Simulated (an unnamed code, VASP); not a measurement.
**Bi3O: VASP beside the unnamed code**

```xyz
4
Lattice="0.0000 3.6776 3.6776 3.6776 0.0000 3.6776 3.6776 3.6776 0.0000" Properties=species:S:1:pos:R:3 pbc="T T T"
Bi    0.0000    0.0000    0.0000
Bi    1.8388    1.8388    1.8388
Bi    5.5164    5.5164    5.5164
O     3.6776    3.6776    3.6776
```

Change from the starting cell: species swapped into the Sn3Bi type (Fm-3m, No. 225).

Alike in both runs: functional PBE; k mesh 12 × 12 × 12; occupations gaussian, width 0.1 eV; no spin polarisation.

The unnamed code relaxed the structure, and its values are those at the end. VASP's run is a single point on that final structure, the one shown.

|  | VASP | unnamed code |
| --- | --- | --- |
| version | VASP 6.6.1 | unnamed code |
| potentials or method | VASP PAW PBE potentials, release 64 (Bi_d, O) | scalar-relativistic, plane waves, PAW |
| plane-wave cutoff (eV) | 520 | 420 |
| valence electrons in the cell | 51 | 51 |

VASP gave:

| Item | Value |
| --- | --- |
| gap on the k mesh at the Fermi level (eV) | none |
| pressure (GPa) | -0.1 |

Problem. Estimate the unnamed code's values.

Solution. gap on the k mesh at the Fermi level (eV): none; pressure (GPa): 0.0.

A gap of «none» marks a metal or a gap that the smearing closes. The functional is the same, so the differences come from potentials, cutoffs and numerics.

Spin-orbit coupling is off throughout.

Run times:

- unnamed code: 64 s of wall time on 1 thread of an Intel Xeon Platinum 8259CL (Skylake/Cascade Lake), started by `dft run input.yaml --threads 1 --pin off --max-ram 2560MiB --backend cpu --events-out ev --progress --plain --runs-dir out`.

Each time is that of a single run on a shared host, so it is rough. The unnamed code's time covers its whole relaxation, of 6 steps. The unnamed code was a development build.
